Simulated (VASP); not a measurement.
# Be3ZnTe4 (P-4m2) in VASP: single point with PBE

Aim: the single point of Be3ZnTe4 with PBE.

Program: VASP 6.6.1. These are calculated values, not measurements. Logs are shortened: lines on timing, memory, paths and dates and some standing lists are left out, and cuts for length are marked.

### Step 1. The cell of the first run

Symmetry: P-4m2, No. 115, tetragonal system. Conventional cell: a = 4.084 Å, b = 4.084 Å, c = 11.653 Å, α = 90.00°, β = 90.00°, γ = 90.00°. Be (site symmetry 2mm) has 4 Te at 2.46 to 2.47 Å within 3.3 Å. Be (site symmetry -4m2) has 4 Te at 2.47 Å within 3.3 Å. Within 3.5 Å of Zn (site symmetry -4m2) lie 4 Te at 2.63 Å. Te (site symmetry 2mm) has 4 Be at 2.47 Å within 3.3 Å. Within 3.3 Å of Te (site symmetry 2mm) lie 2 Be at 2.46 Å and 2 Zn at 2.63 Å.

### Step 2. Single point, PBE

Input file INCAR:

```
PREC = Accurate
ENCUT = 600
EDIFF = 1E-6
ISMEAR = 0
SIGMA = 0.1
LREAL = False
LASPH = True
NELM = 120
ALGO = Normal
ISIF = 2
LWAVE = False
LCHARG = False
GGA = PE
NBANDS = 31
GGA_COMPAT = False
```

Input file KPOINTS:

```
Automatic mesh
0
Gamma
  4 4 1
```

Input file POSCAR:

```
Be3ZnTe4
1.0
    4.0842261858      0.0000000000      0.0000000000
    0.0000000000      4.0842261858      0.0000000000
    0.0000000000      0.0000000000     11.6532551985
Be Zn Te
3 1 4
Direct
    0.5000000000      0.5000000000      0.7394866480
    0.0000000000      0.0000000000      0.5000000000
    0.5000000000      0.5000000000      0.2605133520
    0.0000000000      0.0000000000      1.0000000000
    0.0000000000      0.5000000000      0.6196179410
    0.5000000000      1.0000000000      0.3803820590
    0.0000000000      0.5000000000      0.1424000094
    0.5000000000      1.0000000000      0.8575999906
```

Potentials or basis: VASP PAW PBE potentials, release 64 (Be, Zn, Te).

On the command line:

```
> cat potpaw_PBE.64/Be/POTCAR potpaw_PBE.64/Zn/POTCAR potpaw_PBE.64/Te/POTCAR > POTCAR
> mpirun -np 1 vasp_std > vasp.out
```

OUTCAR:

```text
PREC = Accurate
   ENCUT = 600
   EDIFF = 1E-6
   ISMEAR = 0
   LREAL = False
   LASPH = True
   NELM = 120
   ISIF = 2
   GGA = PE

 ion  position               nearest neighbor table
   1  0.500  0.500  0.739-   8 2.46   8 2.46   5 2.47   5 2.47
   2  0.000  0.000  0.500-   5 2.47   6 2.47   5 2.47   6 2.47
   3  0.500  0.500  0.261-   7 2.46   7 2.46   6 2.47   6 2.47
   4  0.000  0.000  0.000-   7 2.63   8 2.63   7 2.63   8 2.63
   5  0.000  0.500  0.620-   2 2.47   2 2.47   1 2.47   1 2.47
   6  0.500  0.000  0.380-   2 2.47   2 2.47   3 2.47   3 2.47
   7  0.000  0.500  0.142-   3 2.46   3 2.46   4 2.63   4 2.63
   8  0.500  0.000  0.858-   1 2.46   1 2.46   4 2.63   4 2.63

  LATTYP: Found a simple tetragonal cell.
 ALAT       =     4.0842261858
 C/A-ratio  =     2.8532345341

  Lattice vectors:

 A1 = (   4.0842261858,   0.0000000000,   0.0000000000)
 A2 = (   0.0000000000,   4.0842261858,   0.0000000000)
 A3 = (   0.0000000000,   0.0000000000,  11.6532551985)

Analysis of symmetry for initial positions (statically):
=====================================================================
 Subroutine PRICEL returns:
 Original cell was already a primitive cell.

 Routine SETGRP: Setting up the symmetry group for a
 simple tetragonal supercell.

 Subroutine GETGRP returns: Found  8 space group operations
 (whereof  8 operations were pure point group operations)
 out of a pool of 16 trial point group operations.

The static configuration has the point symmetry D_2d.

Analysis of symmetry for dynamics (positions and initial velocities):
=====================================================================
 Subroutine PRICEL returns:
 Original cell was already a primitive cell.

 Routine SETGRP: Setting up the symmetry group for a
 simple tetragonal supercell.

 Subroutine GETGRP returns: Found  8 space group operations
 (whereof  8 operations were pure point group operations)
 out of a pool of 16 trial point group operations.

The dynamic configuration has the point symmetry D_2d.

 Subroutine INISYM returns: Found  8 space group operations
 (whereof  8 operations are pure point group operations),
 and found     1 'primitive' translations

----------------------------------------------------------------------------------------

                                     Primitive cell

  volume of cell :     194.3868

  direct lattice vectors                    reciprocal lattice vectors
     4.084226186  0.000000000  0.000000000     0.244844422  0.000000000  0.000000000
     0.000000000  4.084226186  0.000000000     0.000000000  0.244844422  0.000000000
     0.000000000  0.000000000 11.653255199     0.000000000  0.000000000  0.085812932

  length of vectors
     4.084226186  4.084226186 11.653255199     0.244844422  0.244844422  0.085812932

  position of ions in fractional coordinates (direct lattice)
     0.500000000  0.500000000  0.739486648
     0.000000000  0.000000000  0.500000000
     0.500000000  0.500000000  0.260513352
     0.000000000  0.000000000  0.000000000
     0.000000000  0.500000000  0.619617941
     0.500000000  0.000000000  0.380382059
     0.000000000  0.500000000  0.142400009
     0.500000000  0.000000000  0.857599991

  ion indices of the primitive-cell ions
   primitive index   ion index
                 1           1
                 2           2
                 3           3
                 4           4
                 5           5
                 6           6
                 7           7
                 8           8

----------------------------------------------------------------------------------------

 KPOINTS: Automatic mesh

Automatic generation of k-mesh.
 Grid dimensions read from file:
 generate k-points for:    4    4    1

 Generating k-lattice:

  Cartesian coordinates                     Fractional coordinates (reciprocal lattice)
     0.061211106  0.000000000  0.000000000     0.250000000  0.000000000  0.000000000
     0.000000000  0.061211106  0.000000000     0.000000000  0.250000000  0.000000000
     0.000000000  0.000000000  0.085812932     0.000000000  0.000000000  1.000000000

  Length of vectors
     0.061211106  0.061211106  0.085812932

  Shift w.r.t. Gamma in fractional coordinates (k-lattice)
     0.000000000  0.000000000  0.000000000

 Subroutine IBZKPT returns following result:
 ===========================================

 Found      6 irreducible k-points:

 Following reciprocal coordinates:
            Coordinates               Weight
  0.000000  0.000000  0.000000      1.000000
  0.250000  0.000000  0.000000      4.000000
  0.500000  0.000000  0.000000      2.000000
  0.250000  0.250000  0.000000      4.000000
  0.500000  0.250000  0.000000      4.000000
  0.500000  0.500000  0.000000      1.000000
   k-points           NKPTS =      6   k-points in BZ     NKDIM =      6   number of bands    NBANDS=     31
   number of dos      NEDOS =    301   number of ions     NIONS =      8
   total plane-waves  NPLWV = 124416
   dimension x,y,z NGX =    36 NGY =   36 NGZ =   96
   dimension x,y,z NGXF=    72 NGYF=   72 NGZF=  192
   ions per type =               3   1   4
   NGX,Y,Z   is equivalent  to a cutoff of  14.65, 14.65, 13.70 a.u.
   NGXF,Y,Z  is equivalent  to a cutoff of  29.31, 29.31, 27.39 a.u.
 SYSTEM =  unknown system
   PREC   = accura    normal or accurate (medium, high low for compatibility)
   ISTART =      0    job   : 0-new  1-cont  2-samecut
   ICHARG =      2    charge: 1-file 2-atom 10-const
   ISPIN  =      1    spin polarized calculation?
   LNONCOLLINEAR =      F non collinear calculations
   LSORBIT =      F    spin-orbit coupling
   LASPH  =      T    aspherical Exc in radial PAW
   ENCUT  =  600.0 eV  44.10 Ry    6.64 a.u.   8.16  8.16 23.27*2*pi/ulx,y,z
   NELM   =    120;   NELMIN=  2; NELMDL= -5     # of ELM steps
   EDIFF  = 0.1E-05   stopping-criterion for ELM
   LREAL  =      F    real-space projection
   EDIFFG = 0.1E-04   stopping-criterion for IOM
   NSW    =      0    number of steps for IOM
   IBRION =     -1    ionic relax: 0-MD 1-quasi-New 2-CG
   NFREE  =      0    steps in history (QN), initial steepest desc. (CG)
   ISIF   =      2    stress and relaxation
   ISYM   =      2    0-nonsym 1-usesym 2-fastsym
   POTIM  = 0.5000    time-step for ionic-motion
   TEBEG  =    0.0;   TEEND  =   0.0 temperature during run
   PSTRESS=    0.0 pullay stress
   NELECT =      42.0000    total number of electrons
   NUPDOWN=      -1.0000    fix difference up-down
   EMIN   =  10.00;   EMAX   =-10.00  energy-range for DOS
   EFERMI =   0.00;   METHOD = LEGACY
   ISMEAR =     0;   SIGMA  =   0.10  broadening in eV -4-tet -1-fermi 0-gaus
   EFERMI_NEDOS =   21; number of points for ismear=-14 and -15
   IALGO  =     38    algorithm
   IMIX   =      4    mixing-type and parameters
     AMIX     =   0.40;   BMIX     =  1.00
     AMIX_MAG =   1.60;   BMIX_MAG =  1.00
  volume/ion in A,a.u.               =      24.30       163.97
  Fermi-wavevector in a.u.,A,eV,Ry     =   0.982356  1.856384 13.129944  0.965024
  Thomas-Fermi vector in A             =   2.113433
   LORBIT       =      0    0 simple, 1 ext, 2 COOP (PROOUT), +10 PAW based schemes
   GGA     = PE    functional components
   LHFCALC =     F    Hartree Fock is set to
   AEXX    =    0.0000 exact exchange contribution
   IVDW    =     0    specifies the selected vdW correction
   LEPSILON=     F    determine dielectric tensor
   LRPA    =     F    only Hartree local field effects (RPA)
 non-spin polarized calculation
 Gauss-broadening in eV      SIGMA  =   0.10
  energy-cutoff  :      600.00
  volume of cell :      194.39
 maximum number of plane-waves:      6502
 NGX is ok and might be reduce to    36

 number of electron      41.9999983 magnetization

 Free energy of the ion-electron system (eV)
  ---------------------------------------------------
  ext. energy  EPLUGINS =         0.00000000
  ---------------------------------------------------
  free energy    TOTEN  =       -27.80862080 eV

  energy without entropy =      -27.80862080  energy(sigma->0) =      -27.80862080

 E-fermi :   4.8884     XC(G=0):  -8.9527

 val. band max:        4.4287269372   @ k =   0.0000   0.0000   0.0000
 cond. band min:       6.3834057347   @ k =   0.0000   0.0000   0.0000
 fundamental gap:      1.9546787974
 Fermi energy:         4.8883594137

 k-point     1 :       0.0000    0.0000    0.0000
  band No.  band energies     occupation
      1      -7.6813      2.00000
      2      -7.0915      2.00000
      3      -6.9245      2.00000
      4      -6.0596      2.00000
      5      -2.4626      2.00000
      6      -2.4626      2.00000
[... 23 lines left out ...]
     30       8.6511      0.00000
     31       8.6817      0.00000

 k-point     2 :       0.2500    0.0000    0.0000
  band No.  band energies     occupation
      1      -7.3366      2.00000
      2      -6.8482      2.00000
      3      -6.7103      2.00000
      4      -6.0886      2.00000
      5      -2.4684      2.00000
      6      -2.4551      2.00000
[... 23 lines left out ...]
     30       9.5122      0.00000
     31       9.7268      0.00000

 k-point     3 :       0.5000    0.0000    0.0000
  band No.  band energies     occupation
      1      -6.5715      2.00000
      2      -6.5561      2.00000
      3      -6.5026      2.00000
      4      -6.5002      2.00000
      5      -2.4475      2.00000
      6      -2.4394      2.00000
[... 23 lines left out ...]
     30       9.7314      0.00000
     31      10.1884      0.00000

 k-point     4 :       0.2500    0.2500    0.0000
  band No.  band energies     occupation
      1      -7.0152      2.00000
      2      -6.6174      2.00000
      3      -6.5038      2.00000
      4      -6.0463      2.00000
      5      -2.4598      2.00000
      6      -2.4313      2.00000
[... 23 lines left out ...]
     30       9.9553      0.00000
     31      10.0704      0.00000

 k-point     5 :       0.5000    0.2500    0.0000
  band No.  band energies     occupation
      1      -6.3530      2.00000
      2      -6.3455      2.00000
      3      -6.2941      2.00000
      4      -6.2921      2.00000
      5      -2.4284      2.00000
      6      -2.3962      2.00000
[... 23 lines left out ...]
     30      10.5114      0.00000
     31      10.5704      0.00000

 k-point     6 :       0.5000    0.5000    0.0000
  band No.  band energies     occupation
      1      -6.1031      2.00000
      2      -6.1031      2.00000
      3      -6.0476      2.00000
      4      -6.0476      2.00000
      5      -2.4284      2.00000
      6      -2.3692      2.00000
[... 23 lines left out ...]
     30       9.8337      0.00000
     31       9.9644      0.00000

------------------------ aborting loop because EDIFF is reached ----------------------------------------

  FORCE on cell =-STRESS in cart. coord.  units (eV):
  Direction    XX          YY          ZZ          XY          YZ          ZX
  --------------------------------------------------------------------------------------
  -------------------------------------------------------------------------------------
  Total        0.6183925      0.6183925     -0.1359979      0.0000000      0.0000000     -0.0000000
  in kB        5.0969221      5.0969221     -1.1209233      0.0000000      0.0000000     -0.0000000
  external PRESSURE =       3.0243070 kB  Pullay stress =       0.0000000 kB

 VOLUME and BASIS-vectors are now :
 -----------------------------------------------------------------------------
  energy-cutoff  :      600.00
  volume of cell :      194.39
      direct lattice vectors                 reciprocal lattice vectors
     4.084226186  0.000000000  0.000000000     0.244844422  0.000000000  0.000000000
     0.000000000  4.084226186  0.000000000     0.000000000  0.244844422  0.000000000
     0.000000000  0.000000000 11.653255199     0.000000000  0.000000000  0.085812932

 POSITION                                       TOTAL-FORCE (eV/Angst)
 -----------------------------------------------------------------------------------
      2.04211      2.04211      8.61743         0.000000      0.000000      0.004519
      0.00000      0.00000      5.82663         0.000000      0.000000      0.000000
      2.04211      2.04211      3.03583         0.000000     -0.000000     -0.004519
      0.00000      0.00000      0.00000         0.000000      0.000000      0.000000
      0.00000      2.04211      7.22057         0.000000      0.000000     -0.001142
      2.04211      0.00000      4.43269        -0.000000      0.000000      0.001142
      0.00000      2.04211      1.65942         0.000000      0.000000      0.025584
      2.04211      0.00000      9.99383         0.000000     -0.000000     -0.025584
 -----------------------------------------------------------------------------------
    total drift:                                0.000000     -0.000000     -0.000000

  FREE ENERGIE OF THE ION-ELECTRON SYSTEM (eV)
  ---------------------------------------------------
  free  energy   TOTEN  =       -27.8086207972 eV

  energy  without entropy=      -27.8086207972  energy(sigma->0) =      -27.80862080
```

It took 2.1 min on 1 thread of Intel Xeon 8481C, shared host; peak memory 0.36 GiB.

What came out:

| Quantity | Value |
| --- | --- |
| Free energy | -27.8086 eV |
| Pressure | 0.3 GPa |
| Largest force | 0.026 eV/Å |
| Band gap on the k mesh | 1.95 eV |

Forces in eV/Å, atoms in the order of the input:
```
Be   0.000  0.000  0.005
Be   0.000  0.000  0.000
Be   0.000  0.000 -0.005
Zn   0.000  0.000  0.000
Te   0.000  0.000 -0.001
Te   0.000  0.000  0.001
Te   0.000  0.000  0.026
Te   0.000  0.000 -0.026
```

Levels at points of the mesh, in eV from the valence-band top:
| k point | band 17 | band 18 | band 19 | band 20 | band 21 | band 22 | band 23 | band 24 | band 25 | band 26 |
| --- | --- | --- | --- | --- | --- | --- | --- | --- | --- | --- |
| (0.00, 0.00, 0.00) | -1.35 | -1.35 | -0.15 | 0.00 | 0.00 | 1.95 | 2.37 | 2.48 | 2.79 | 2.84 |
| (0.50, 0.00, 0.00) | -1.37 | -1.32 | -1.13 | -1.10 | -0.52 | 2.26 | 2.72 | 3.44 | 3.59 | 4.34 |
| (0.50, 0.50, 0.00) | -3.04 | -2.63 | -2.49 | -2.49 | -2.41 | 2.00 | 2.05 | 2.05 | 2.82 | 5.06 |

Caveat: the k points lie up to 0.54 Å⁻¹ apart; spin-orbit coupling is left out, which moves the levels of the heavy elements. A k mesh can miss the band edges.
